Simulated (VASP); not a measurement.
# Os (P6_3/mmc) in VASP: a series of runs, part 2 of 2

VASP 6.6.1.

## (3) Single point, r2SCAN

The input, POSCAR:

```
Os
1.0
    2.7393806551      0.0000000000      0.0000000000
   -1.3696903275      2.3723732379      0.0000000000
    0.0000000000      0.0000000000      4.3138178725
Os
2
Direct
    0.3333333333      0.6666666667      0.2500000000
    0.6666666667      0.3333333333      0.7500000000
```

The input, INCAR.step1:

```
PREC     = Accurate       # precision mode
ENCUT    = 620            # plane-wave cutoff, eV
ISMEAR   = -1             # smearing method
SIGMA    = 0.1            # smearing width, eV
LREAL    = False          # projectors in reciprocal space
LASPH    = True           # aspherical terms in the spheres
NELM     = 120            # most SCF steps
NBANDS   = 23             # bands
GGA      = PE             # functional
ALGO     = Normal         # electronic algorithm
EDIFF    = 1E-5           # SCF threshold, eV
LWAVE    = True           # write WAVECAR
LCHARG   = False          # write CHGCAR
GGA_COMPAT= False
```

The input, INCAR.step2:

```
PREC     = Accurate       # precision mode
ENCUT    = 620            # plane-wave cutoff, eV
EDIFF    = 1E-6           # SCF threshold, eV
ISMEAR   = -1             # smearing method
SIGMA    = 0.1            # smearing width, eV
LREAL    = False          # projectors in reciprocal space
LASPH    = True           # aspherical terms in the spheres
NELM     = 120            # most SCF steps
ALGO     = Normal         # electronic algorithm
ISIF     = 2              # what is computed and relaxed
LWAVE    = False          # write WAVECAR
LCHARG   = True           # write CHGCAR
METAGGA  = R2SCAN         # meta-GGA
LMIXTAU  = True         
LELF     = True           # ELF
LVHAR    = True         
NBANDS   = 23             # bands
ISTART   = 1            
GGA_COMPAT= False
```

The input, KPOINTS:

```
regular mesh
0
Gamma
  22 22 12
```

Potentials or basis: VASP PAW PBE potentials, release 64 (Os_sv_GW).

On the command line:

```sh
$ cat potpaw_PBE.64/Os_sv_GW/POTCAR > POTCAR
$ cp INCAR.step1 INCAR
$ mpirun -np 1 vasp_std > vasp.out
$ cp INCAR.step2 INCAR
$ mpirun -np 1 vasp_std > vasp.out
```

OUTCAR:

```text
PREC = Accurate
   ENCUT = 620
   EDIFF = 1E-6
   ISMEAR = -1
   LREAL = False
   LASPH = True
   NELM = 120
   ISIF = 2
   METAGGA = R2SCAN
   ISTART = 1

 ion  position               nearest neighbor table
   1  0.333  0.667  0.250-   2 2.67   2 2.67   2 2.67   2 2.67   2 2.67   2 2.67
   2  0.667  0.333  0.750-   1 2.67   1 2.67   1 2.67   1 2.67   1 2.67   1 2.67

  LATTYP: Found a hexagonal cell.
 ALAT       =     2.7393806551
 C/A-ratio  =     1.5747420368

  Lattice vectors:

 A1 = (   2.7393806551,   0.0000000000,   0.0000000000)
 A2 = (  -1.3696903275,   2.3723732379,   0.0000000000)
 A3 = (   0.0000000000,   0.0000000000,   4.3138178725)

Analysis of symmetry for initial positions (statically):
=====================================================================
 Subroutine PRICEL returns:
 Original cell was already a primitive cell.

 Routine SETGRP: Setting up the symmetry group for a
 hexagonal supercell.

 Subroutine GETGRP returns: Found 24 space group operations
 (whereof 12 operations were pure point group operations)
 out of a pool of 24 trial point group operations.

The static configuration has the point symmetry D_3d.
 The point group associated with its full space group is D_6h.

Analysis of symmetry for dynamics (positions and initial velocities):
=====================================================================
 Subroutine PRICEL returns:
 Original cell was already a primitive cell.

 Routine SETGRP: Setting up the symmetry group for a
 hexagonal supercell.

 Subroutine GETGRP returns: Found 24 space group operations
 (whereof 12 operations were pure point group operations)
 out of a pool of 24 trial point group operations.

The dynamic configuration has the point symmetry D_3d.
[... 112 lines left out ...]
   NUPDOWN=      -1.0000    fix difference up-down
   EMIN   =  10.00;   EMAX   =-10.00  energy-range for DOS
   EFERMI =   0.00;   METHOD = LEGACY
   ISMEAR =    -1;   SIGMA  =   0.10  broadening in eV -4-tet -1-fermi 0-gaus
   EFERMI_NEDOS =   21; number of points for ismear=-14 and -15
   IALGO  =     38    algorithm
   IMIX   =      4    mixing-type and parameters
     AMIX     =   0.40;   BMIX     =  1.00
     AMIX_MAG =   1.60;   BMIX_MAG =  1.00
  volume/ion in A,a.u.               =      14.02        94.59
  Fermi-wavevector in a.u.,A,eV,Ry     =   1.710904  3.233141 39.826893  2.927194
  Thomas-Fermi vector in A             =   2.789117
   LORBIT       =      0    0 simple, 1 ext, 2 COOP (PROOUT), +10 PAW based schemes
   METAGGA = R2SCAN    functional components
   LHFCALC =     F    Hartree Fock is set to
   AEXX    =    0.0000 exact exchange contribution
   IVDW    =     0    specifies the selected vdW correction
   LEPSILON=     F    determine dielectric tensor
   LRPA    =     F    only Hartree local field effects (RPA)
 non-spin polarized calculation
  energy-cutoff  :      620.00
  volume of cell :       28.03
 maximum number of plane-waves:      1014
 NGX is ok and might be reduce to    24

 number of electron      32.0000000 magnetization

 Free energy of the ion-electron system (eV)
  ---------------------------------------------------
  ext. energy  EPLUGINS =         0.00000000
  ---------------------------------------------------
  free energy    TOTEN  =      -108.20620304 eV

  energy without entropy =     -108.16973217  energy(sigma->0) =     -108.18796760

 E-fermi :  13.5571     XC(G=0): -16.0067

 val. band max:       13.5565620568   @ k =   0.5000   0.0000   0.2500
 cond. band min:      13.5619020587   @ k =   0.2727   0.0000   0.0000
 fundamental gap:      0.0053400020
 Fermi energy:        13.5570797038

 k-point     1 :       0.0000    0.0000    0.0000
  band No.  band energies     occupation
      1     -75.2259      2.00000
      2     -75.0942      2.00000
      3     -34.5973      2.00000
      4     -33.6021      2.00000
      5     -33.6021      2.00000
      6     -33.4112      2.00000
[... 613 lines left out ...]
     22      29.6685      0.00000
     23      31.1359      0.00000

 [... further k-points ...]

------------------------ aborting loop because EDIFF is reached ----------------------------------------

  FORCE on cell =-STRESS in cart. coord.  units (eV):
  Direction    XX          YY          ZZ          XY          YZ          ZX
  --------------------------------------------------------------------------------------
  -------------------------------------------------------------------------------------
  Total       -0.1806316     -0.1806316     -0.0252102     -0.0000000      0.0000000      0.0000000
  in kB      -10.3230302    -10.3230302     -1.4407511     -0.0000000      0.0000000      0.0000000
  external PRESSURE =      -7.3622705 kB  Pullay stress =       0.0000000 kB

 VOLUME and BASIS-vectors are now :
 -----------------------------------------------------------------------------
  energy-cutoff  :      620.00
  volume of cell :       28.03
      direct lattice vectors                 reciprocal lattice vectors
     2.739380655  0.000000000  0.000000000     0.365046018  0.210759417  0.000000000
    -1.369690328  2.372373238  0.000000000     0.000000000  0.421518834  0.000000000
     0.000000000  0.000000000  4.313817872     0.000000000  0.000000000  0.231813217

 POSITION                                       TOTAL-FORCE (eV/Angst)
 -----------------------------------------------------------------------------------
     -0.00000      1.58158      1.07845        -0.000000     -0.000000      0.000000
      1.36969      0.79079      3.23536         0.000000      0.000000      0.000000
 -----------------------------------------------------------------------------------
    total drift:                                0.000000     -0.000000      0.000000

  FREE ENERGIE OF THE ION-ELECTRON SYSTEM (eV)
  ---------------------------------------------------
  free  energy   TOTEN  =      -108.2062030370 eV

  energy  without entropy=     -108.1697321656  energy(sigma->0) =     -108.18796760
```

OSZICAR.step1:

```text
N       E                     dE             d eps       ncg     rms          rms(c)
DAV:   1     0.355658616972E+03    0.35566E+03   -0.24905E+04 16992   0.170E+03
DAV:   2    -0.150942363622E+02   -0.37075E+03   -0.35524E+03 20159   0.505E+02
DAV:   3    -0.269153241501E+02   -0.11821E+02   -0.11730E+02 20566   0.873E+01
DAV:   4    -0.269622241381E+02   -0.46900E-01   -0.46890E-01 18230   0.622E+00
DAV:   5    -0.269623865029E+02   -0.16236E-03   -0.16236E-03 20815   0.339E-01    0.106E+02
DAV:   6    -0.250131156246E+02    0.19493E+01   -0.30898E+00 18641   0.134E+01    0.549E+01
DAV:   7    -0.247729868314E+02    0.24013E+00   -0.14039E+00 20210   0.854E+00    0.114E+01
DAV:   8    -0.247452094535E+02    0.27777E-01   -0.11429E-01 18249   0.312E+00    0.162E+00
DAV:   9    -0.247444711115E+02    0.73834E-03   -0.23411E-03 20266   0.375E-01    0.576E-01
DAV:  10    -0.247443058826E+02    0.16523E-03   -0.22899E-04 18039   0.174E-01    0.352E-01
DAV:  11    -0.247443123711E+02   -0.64885E-05   -0.22531E-06 11263   0.179E-02
   1 F= -.24744312E+02 E0= -.24725211E+02  d E =-.382035E-01
```

It took 6.9 min on 1 thread of Intel Xeon 6975P-C (Granite Rapids), shared host; peak memory 0.38 GiB.

What came out:

- Free energy: -108.2062 eV
- Pressure: -0.7 GPa
- Band gap on the k mesh: zero (bands 16 and 17 overlap by 4.09 eV)

Levels at points of the mesh, in eV from the Fermi level:
```
           k point  band 13  band 14  band 15  band 16  band 17  band 18  band 19  band 20
(0.00, 0.00, 0.00)    -2.86    -2.30    -2.30    -1.68    -1.68     0.00     1.74     1.74
(0.50, 0.00, 0.00)    -3.08    -2.69    -1.93     2.09     2.68     2.82     4.57     5.92
(0.00, 0.00, 0.50)    -3.39    -3.39    -3.39    -3.39     0.92     0.92     0.92     0.92
(0.50, 0.00, 0.50)    -1.29    -1.29    -0.23    -0.23     2.44     2.44     3.40     3.40
```

Caveat: the PAW data sets were made with another functional, which shifts forces and pressure a little; spin-orbit coupling is left out, which moves the levels of the heavy elements.

## (4) Single point, r2SCAN

The input, POSCAR:

```
Os
1.0
    2.7393806306      0.0000000000      0.0000000000
   -1.3696903153      2.3723732167      0.0000000000
    0.0000000000      0.0000000000      4.3138179158
Os
2
Direct
    0.3333333333      0.6666666667      0.2500000000
    0.6666666667      0.3333333333      0.7500000000
```

The input, INCAR.step1:

```
SYSTEM = Os
PREC     = Accurate       ! precision mode
ENCUT    = 660            ! plane-wave cutoff, eV
ISMEAR   = -1             ! smearing method
SIGMA    = 0.1            ! smearing width, eV
LREAL    = .FALSE.        ! projectors in reciprocal space
LASPH    = .TRUE.         ! aspherical terms in the spheres
NELM     = 120            ! most SCF steps
NBANDS   = 15             ! bands
GGA      = PE             ! functional
ALGO     = Normal         ! electronic algorithm
EDIFF    = 1E-5           ! SCF threshold, eV
LWAVE    = .TRUE.         ! write WAVECAR
LCHARG   = .FALSE.        ! write CHGCAR
GGA_COMPAT= .FALSE.
```

The input, INCAR.step2:

```
SYSTEM = Os
PREC     = Accurate       ! precision mode
ENCUT    = 660            ! plane-wave cutoff, eV
EDIFF    = 1E-6           ! SCF threshold, eV
ISMEAR   = -1             ! smearing method
SIGMA    = 0.1            ! smearing width, eV
LREAL    = .FALSE.        ! projectors in reciprocal space
LASPH    = .TRUE.         ! aspherical terms in the spheres
NELM     = 120            ! most SCF steps
ALGO     = Normal         ! electronic algorithm
ISIF     = 2              ! what is computed and relaxed
LWAVE    = .FALSE.        ! write WAVECAR
LCHARG   = .FALSE.        ! write CHGCAR
METAGGA  = R2SCAN         ! meta-GGA
LMIXTAU  = .TRUE.       
NBANDS   = 15             ! bands
ISTART   = 1            
GGA_COMPAT= .FALSE.
```

The input, KPOINTS:

```
regular mesh
0
G
  7 7 4
  0 0 0
```

Potentials or basis: VASP PAW PBE potentials, release 64 (Os).

On the command line:

```sh
$ cat potpaw_PBE.64/Os/POTCAR > POTCAR
$ cp INCAR.step1 INCAR
$ mpirun -np 1 vasp_std > vasp.out
$ cp INCAR.step2 INCAR
$ mpirun -np 1 vasp_std > vasp.out
```

Wall time 32 s (1 thread of Intel Xeon 8481C, shared host); peak memory 0.16 GiB.

Results (log left out):

```yaml
Free_energy: -105.9677 eV
Pressure: 2.0 GPa
Band_gap_on_the_k_mesh: zero (bands 8 and 9 overlap by 3.53 eV)
```

Stress tensor (GPa, compression positive):
```
 4.06  0.00  0.00
 0.00  4.06  0.00
 0.00  0.00 -2.27
```

Levels at points of the mesh, in eV from the Fermi level:
```csv
k point,band 6,band 7,band 8,band 9,band 10,band 11
"(0.00, 0.00, 0.00)",-2.30,-2.30,-1.69,-1.69,0.03,1.72
"(0.00, 0.00, 0.50)",-3.39,-3.39,-3.39,0.90,0.90,0.90
```

Caveat: the k points lie up to 0.38 Å⁻¹ apart, too coarse for converged energies and pressures of a metal; the PAW data sets were made with another functional, which shifts forces and pressure a little; spin-orbit coupling is left out, which moves the levels of the heavy elements.

## (5) Overview

| potentials or basis | k mesh | cutoff (eV) | gap on the mesh (eV) | pressure (GPa) |
| --- | --- | --- | --- | --- |
| VASP PAW PBE potentials, release 64 (Os_sv_GW) | 14 × 14 × 8 | 620 | none | -0.6 |
| VASP PAW PBE potentials, release 64 (Os_sv_GW) | 22 × 22 × 12 | 620 | none | -0.7 |
| VASP PAW PBE potentials, release 64 (Os) | 7 × 7 × 4 | 660 | none | 2.0 |

Alike in all rows: task single point; level r2SCAN; no spin polarisation; cell as given; smearing fermi-dirac 0.1 eV.

Caveats: some runs use coarse meshes; the PAW data sets were made with another functional, which shifts forces and pressure a little; spin-orbit coupling is left out, which moves the levels of the heavy elements.

Total energies depend on the potentials used, so only differences within one code and one set of settings carry meaning.

The gap in the log of VASP goes by the Fermi energy; the results here count the filled bands.